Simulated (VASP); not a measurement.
# Ti18H in VASP: relaxation of the atoms with PBE+D3(BJ)

Aim: the relaxation of the atoms of Ti18H with PBE+D3(BJ).

Everything below comes from runs of VASP 6.6.1. Logs are shortened: lines on timing, memory, paths and dates and some standing lists are left out, and cuts for length are marked.

### 1 The cell of the first run

The cell holds a slab with vacuum, 19 atoms: a = 5.900 Å, b = 8.850 Å, c = 15.685 Å, α = 90.00°, β = 90.00°, γ = 60.00°.

### 2 Relaxation of the atoms, PBE+D3(BJ)

INCAR reads:

```
SYSTEM = Ti18H
PREC = Accurate ; ENCUT = 520
EDIFF = 1E-6 ; ISMEAR = -1
SIGMA = 0.1 ; LREAL = Auto
LASPH = .TRUE. ; NELM = 80
ALGO = Normal ; ISIF = 2
LWAVE = .FALSE. ; LCHARG = .FALSE.
GGA = PE ; IVDW = 12
IBRION = 2 ; NSW = 80
EDIFFG = -0.03 ; KPAR = 2
```

KPOINTS reads:

```
regular mesh
0
G
  3 2 1
  0 0 0
```

POSCAR reads:

```
Ti18H
1.0
    5.9000000000      0.0000000000      0.0000000000
    4.4250000000      7.6643250000      0.0000000000
    0.0000000000      0.0000000000     15.6846000000
Ti H
18 1
Selective dynamics
Direct
    0.0000000000      0.0000000000      0.0637568000  F F F
    0.5000000000      0.0000000000      0.0637568000  F F F
    0.0000000000      0.3333333000      0.0637568000  F F F
    0.5000000000      0.3333333000      0.0637568000  F F F
    0.0000000000      0.6666667000      0.0637568000  F F F
    0.5000000000      0.6666667000      0.0637568000  F F F
   -0.1666667000      0.2222222000      0.2130944000  T T T
    0.3333333000      0.2222222000      0.2130944000  T T T
   -0.1666667000      0.5555556000      0.2130944000  T T T
    0.3333333000      0.5555556000      0.2130944000  T T T
   -0.1666667000      0.8888889000      0.2130944000  T T T
    0.3333333000      0.8888889000      0.2130944000  T T T
    0.0000000000      0.0000000000      0.3624319000  T T T
    0.5000000000      0.0000000000      0.3624319000  T T T
    0.0000000000      0.3333333000      0.3624319000  T T T
    0.5000000000      0.3333333000      0.3624319000  T T T
    0.0000000000      0.6666667000      0.3624319000  T T T
    0.5000000000      0.6666667000      0.3624319000  T T T
    0.1431621000      0.4505070000      0.4306517000  T T T
```

Potentials or basis: VASP PAW PBE potentials, release 64 (Ti_sv, H).

Run with:

```
$ cat potpaw_PBE.64/Ti_sv/POTCAR potpaw_PBE.64/H/POTCAR > POTCAR
$ mpirun -np 4 vasp_std > vasp.out
```

OUTCAR:

```text
SYSTEM = Ti18H
   PREC = Accurate
   ENCUT = 520
   EDIFF = 1E-6
   ISMEAR = -1
   LREAL = Auto
   LASPH = .TRUE.
   NELM = 80
   ISIF = 2
   GGA = PE
   IVDW = 12
   IBRION = 2
   NSW = 80
   EDIFFG = -0.03
 IVDW          = 12

 ion  position               nearest neighbor table
   1  0.000  0.000  0.064-  12 2.90   7 2.90  11 2.90
   2  0.500  0.000  0.064-  11 2.90   8 2.90  12 2.90
   3  0.000  0.333  0.064-   8 2.90   7 2.90   9 2.90
   4  0.500  0.333  0.064-   7 2.90   8 2.90  10 2.90
   5  0.000  0.667  0.064-  10 2.90  11 2.90   9 2.90
   6  0.500  0.667  0.064-   9 2.90  12 2.90  10 2.90
   7  0.833  0.222  0.213-  16 2.90  13 2.90  15 2.90   4 2.90   1 2.90   3 2.90
   8  0.333  0.222  0.213-  15 2.90  14 2.90  16 2.90   3 2.90   2 2.90   4 2.90
   9  0.833  0.556  0.213-  18 2.90  17 2.90  15 2.90   6 2.90   5 2.90   3 2.90
  10  0.333  0.556  0.213-  17 2.90  18 2.90  16 2.90   5 2.90   6 2.90   4 2.90
  11  0.833  0.889  0.213-  14 2.90  17 2.90  13 2.90   2 2.90   5 2.90   1 2.90
  12  0.333  0.889  0.213-  13 2.90  18 2.90  14 2.90   1 2.90   6 2.90   2 2.90
  13  0.000  0.000  0.362-  12 2.90   7 2.90  11 2.90
  14  0.500  0.000  0.362-  11 2.90   8 2.90  12 2.90
  15  0.000  0.333  0.362-   8 2.90   7 2.90   9 2.90
  16  0.500  0.333  0.362-   7 2.90   8 2.90  10 2.90
  17  0.000  0.667  0.362-  10 2.90  11 2.90   9 2.90
  18  0.500  0.667  0.362-   9 2.90  12 2.90  10 2.90
  19  0.143  0.451  0.431-

  LATTYP: Found a simple monoclinic cell.
 ALAT       =     5.9000000000
 B/A-ratio  =     2.6584067797
 C/A-ratio  =     1.3228756849
 COS(beta)  =    -0.1889822323

  Lattice vectors:

 A1 = (   5.9000000000,   0.0000000000,   0.0000000000)
 A2 = (   0.0000000000,   0.0000000000, -15.6846000000)
 A3 = (  -1.4750000000,   7.6643250000,   0.0000000000)

Analysis of symmetry for initial positions (statically):
=====================================================================
 Subroutine PRICEL returns:
 Original cell was already a primitive cell.

 Routine SETGRP: Setting up the symmetry group for a
 simple monoclinic supercell.

 Subroutine GETGRP returns: Found  1 space group operations
 (whereof  1 operations were pure point group operations)
 out of a pool of  4 trial point group operations.

The static configuration has the point symmetry C_1 .

Analysis of symmetry for dynamics (positions and initial velocities):
=====================================================================
 Subroutine PRICEL returns:
 Original cell was already a primitive cell.

 Routine SETGRP: Setting up the symmetry group for a
 simple monoclinic supercell.

 Subroutine GETGRP returns: Found  1 space group operations
 (whereof  1 operations were pure point group operations)
 out of a pool of  4 trial point group operations.

The dynamic configuration has the point symmetry C_1 .

Analysis of constrained symmetry for selective dynamics:
=====================================================================
 Subroutine PRICEL returns:
 Original cell was already a primitive cell.

 Routine SETGRP: Setting up the symmetry group for a
 simple monoclinic supercell.

 Subroutine GETGRP returns: Found  1 space group operations
 (whereof  1 operations were pure point group operations)
 out of a pool of  4 trial point group operations.

The constrained configuration has the point symmetry C_1 .

 Subroutine INISYM returns: Found  1 space group operations
 (whereof  1 operations are pure point group operations),
 and found     1 'primitive' translations

----------------------------------------------------------------------------------------

                                     Primitive cell

  volume of cell :     709.2500

  direct lattice vectors                    reciprocal lattice vectors
     5.900000000  0.000000000  0.000000000     0.169491525 -0.097855976  0.000000000
     4.425000000  7.664325000  0.000000000     0.000000000  0.130474634  0.000000000
     0.000000000  0.000000000 15.684600000     0.000000000  0.000000000  0.063756806

  length of vectors
     5.900000000  8.850000153 15.684600000     0.195711955  0.130474634  0.063756806

  position of ions in fractional coordinates (direct lattice)
[... 59 lines left out ...]

  Shift w.r.t. Gamma in fractional coordinates (k-lattice)
     0.000000000  0.000000000  0.000000000

 -----------------------------------------------------------------------------
|                                                                             |
|           W    W    AA    RRRRR   N    N  II  N    N   GGGG   !!!           |
|           W    W   A  A   R    R  NN   N  II  NN   N  G    G  !!!           |
|           W    W  A    A  R    R  N N  N  II  N N  N  G       !!!           |
|           W WW W  AAAAAA  RRRRR   N  N N  II  N  N N  G  GGG   !            |
|           WW  WW  A    A  R   R   N   NN  II  N   NN  G    G                |
|           W    W  A    A  R    R  N    N  II  N    N   GGGG   !!!           |
|                                                                             |
|     Your reciprocal lattice and k-lattice belong to different lattice       |
|     classes:                                                                |
|                                                                             |
|        The reciprocal lattice is simple monoclinic,                         |
|        whereas your k-lattice is hexagonal.                                 |
|                                                                             |
|     Results are often still useful ...                                      |
|                                                                             |
 -----------------------------------------------------------------------------

 Subroutine IBZKPT returns following result:
 ===========================================

 Found      4 irreducible k-points:

 Following reciprocal coordinates:
            Coordinates               Weight
  0.000000  0.000000  0.000000      1.000000
  0.333333  0.000000  0.000000      2.000000
  0.000000  0.500000  0.000000      1.000000
  0.333333  0.500000  0.000000      2.000000
   k-points           NKPTS =      4   k-points in BZ     NKDIM =      4   number of bands    NBANDS=    130
   number of dos      NEDOS =    301   number of ions     NIONS =     19
   total plane-waves  NPLWV = 403200
   dimension x,y,z NGX =    48 NGY =   70 NGZ =  120
   dimension x,y,z NGXF=    96 NGYF=  140 NGZF=  240
   ions per type =              18   1
   NGX,Y,Z   is equivalent  to a cutoff of  13.53, 13.15, 12.72 a.u.
   NGXF,Y,Z  is equivalent  to a cutoff of  27.05, 26.30, 25.44 a.u.
 SYSTEM =  Ti18H
   PREC   = accura    normal or accurate (medium, high low for compatibility)
   ISTART =      0    job   : 0-new  1-cont  2-samecut
   ICHARG =      2    charge: 1-file 2-atom 10-const
   ISPIN  =      1    spin polarized calculation?
   LNONCOLLINEAR =      F non collinear calculations
   LSORBIT =      F    spin-orbit coupling
   LASPH  =      T    aspherical Exc in radial PAW
   ENCUT  =  520.0 eV  38.22 Ry    6.18 a.u.  10.97 16.46 29.16*2*pi/ulx,y,z
   NELM   =     80;   NELMIN=  2; NELMDL= -5     # of ELM steps
   EDIFF  = 0.1E-05   stopping-criterion for ELM
   LREAL  =      T    real-space projection
   EDIFFG = -.3E-01   stopping-criterion for IOM
   NSW    =     80    number of steps for IOM
   IBRION =      2    ionic relax: 0-MD 1-quasi-New 2-CG
   NFREE  =      1    steps in history (QN), initial steepest desc. (CG)
   ISIF   =      2    stress and relaxation
   ISYM   =      2    0-nonsym 1-usesym 2-fastsym
   POTIM  = 0.5000    time-step for ionic-motion
   TEBEG  =    0.0;   TEEND  =   0.0 temperature during run
   PSTRESS=    0.0 pullay stress
   NELECT =     217.0000    total number of electrons
   NUPDOWN=      -1.0000    fix difference up-down
   EMIN   =  10.00;   EMAX   =-10.00  energy-range for DOS
   EFERMI =   0.00;   METHOD = LEGACY
   ISMEAR =    -1;   SIGMA  =   0.10  broadening in eV -4-tet -1-fermi 0-gaus
   EFERMI_NEDOS =   21; number of points for ismear=-14 and -15
   IALGO  =     38    algorithm
   IMIX   =      4    mixing-type and parameters
     AMIX     =   0.40;   BMIX     =  1.00
     AMIX_MAG =   1.60;   BMIX_MAG =  1.00
  volume/ion in A,a.u.               =      37.33       251.91
  Fermi-wavevector in a.u.,A,eV,Ry     =   1.103134  2.084621 16.556994  1.216905
  Thomas-Fermi vector in A             =   2.239588
   LORBIT       =      0    0 simple, 1 ext, 2 COOP (PROOUT), +10 PAW based schemes
   GGA     = PE    functional components
   LHFCALC =     F    Hartree Fock is set to
   AEXX    =    0.0000 exact exchange contribution
   IVDW    =    12    specifies the selected vdW correction
   LEPSILON=     F    determine dielectric tensor
   LRPA    =     F    only Hartree local field effects (RPA)
 conjugate gradient relaxation of ions
 non-spin polarized calculation
  energy-cutoff  :      520.00
  volume of cell :      709.25
 maximum number of plane-waves:     19110
 NGX is ok and might be reduce to    48

--------------------------------------- Ionic step        1  -------------------------------------------

 number of electron     216.9999991 magnetization

 Free energy of the ion-electron system (eV)
  ---------------------------------------------------
  ext. energy  EPLUGINS =         0.00000000
  ---------------------------------------------------
  free energy    TOTEN  =      -134.40367863 eV

  energy without entropy =     -133.03920942  energy(sigma->0) =     -133.72144402

------------------------ aborting loop because EDIFF is reached ----------------------------------------

 Edisp (eV)   -7.20877

 E8    (eV) :    -3.5367
[... 156 lines left out ...]
  FREE ENERGIE OF THE ION-ELECTRON SYSTEM (eV)
  ---------------------------------------------------
  free  energy   TOTEN  =      -141.8747064313 eV

  energy  without entropy=     -140.5351773205  energy(sigma->0) =     -141.20494188

[... ionic steps 4 to 12 ...]

--------------------------------------- Ionic step       13  -------------------------------------------

 number of electron     216.9999998 magnetization

------------------------ aborting loop because EDIFF is reached ----------------------------------------
[... 109 lines left out ...]
--------------------------------------- Ionic step       15  -------------------------------------------

 number of electron     217.0000001 magnetization

 Free energy of the ion-electron system (eV)
  ---------------------------------------------------
  ext. energy  EPLUGINS =         0.00000000
  ---------------------------------------------------
  free energy    TOTEN  =      -134.70761426 eV

  energy without entropy =     -133.42880687  energy(sigma->0) =     -134.06821057

 E-fermi :   1.4459     XC(G=0):  -6.2816

 val. band max:        1.4306716699   @ k =   0.0000   0.0000   0.0000
 cond. band min:       1.4834388771   @ k =   0.0000   0.0000   0.0000
 fundamental gap:      0.0527672072
 Fermi energy:         1.4458793903

 k-point     1 :       0.0000    0.0000    0.0000
  band No.  band energies     occupation
      1     -55.4527      2.00000
      2     -55.4275      2.00000
      3     -55.4036      2.00000
      4     -55.3897      2.00000
      5     -55.3764      2.00000
      6     -55.3734      2.00000
[... 481 lines left out ...]
    119       1.8932      0.02256
    120       2.0424      0.00512
 [bands above 120 left out]

------------------------ aborting loop because EDIFF is reached ----------------------------------------

 Edisp (eV)   -7.45319

 E8    (eV) :    -3.6693
[... 42 lines left out ...]
  FREE ENERGIE OF THE ION-ELECTRON SYSTEM (eV)
  ---------------------------------------------------
  free  energy   TOTEN  =      -142.1608036518 eV

  energy  without entropy=     -140.8819962632  energy(sigma->0) =     -141.52139996

 reached required accuracy - stopping structural energy minimisation
```

It took 1.5 h on 4 MPI ranks of Intel Xeon Platinum 8259CL at 2.50GHz (Skylake/Cascade Lake), shared host; peak memory 0.63 GiB.

Results:

* Free energy: -142.1608 eV
* Energy gained by relaxing: 28.9 meV/atom
* Ionic steps: 15
* Band gap on the k mesh: zero (an odd number of electrons rules out a gap without spin polarisation)
* Dispersion energy per atom: -0.392 eV

The path:
| step | energy change (eV) | largest force on free atoms (eV/Å) | pressure (GPa) |
| --- | --- | --- | --- |
| 1 | 0.0000 | 0.6516 | -4.35 |
| 2 | -0.0860 | 0.5748 | -4.20 |
| 3 | -0.2623 | 0.3200 | -3.66 |
| 4 | -0.1067 | 1.0702 | -2.27 |
| 5 | -0.2962 | 0.4125 | -3.33 |
| 6 | -0.3767 | 0.3109 | -3.15 |
| 7 | -0.4924 | 0.3086 | -2.50 |
| 8 | -0.5333 | 0.1555 | -2.22 |
| 9 | -0.5335 | 0.1426 | -2.24 |
| 10 | -0.5423 | 0.1036 | -2.15 |
| 11 | -0.5435 | 0.1002 | -2.08 |
| 12 | -0.5473 | 0.0460 | -2.05 |
| 13 | -0.5474 | 0.0504 | -2.04 |
| 14 | -0.5483 | 0.0307 | -2.05 |
| 15 | -0.5484 | 0.0263 | -2.05 |

Final structure:
```
CELL_PARAMETERS angstrom
5.90000 0.00000 0.00000
4.42500 7.66432 0.00000
0.00000 0.00000 15.68460
ATOMIC_POSITIONS crystal
Ti 0.00000 0.00000 0.06376
Ti 0.50000 0.00000 0.06376
Ti 0.00000 0.33333 0.06376
Ti 0.50000 0.33333 0.06376
Ti 0.00000 0.66667 0.06376
Ti 0.50000 0.66667 0.06376
Ti 0.83074 0.22379 0.20296
Ti 0.33380 0.22274 0.20369
Ti 0.83450 0.55591 0.20302
Ti 0.33130 0.55427 0.20357
Ti 0.83461 0.88644 0.20327
Ti 0.32884 0.89187 0.20191
Ti 0.99724 0.00133 0.34266
Ti 0.50157 0.99750 0.34181
Ti 0.00202 0.33611 0.34436
Ti 0.49295 0.33581 0.34571
Ti 0.00146 0.66276 0.34568
Ti 0.49802 0.66938 0.34045
H 0.16357 0.44460 0.41394
```

Caveat: the k points lie up to 0.41 Å⁻¹ apart, too coarse for converged energies and pressures of a metal; there is no dipole correction, which matters where the two faces differ.

The gap in the log of VASP goes by the Fermi energy; the results here count the filled bands.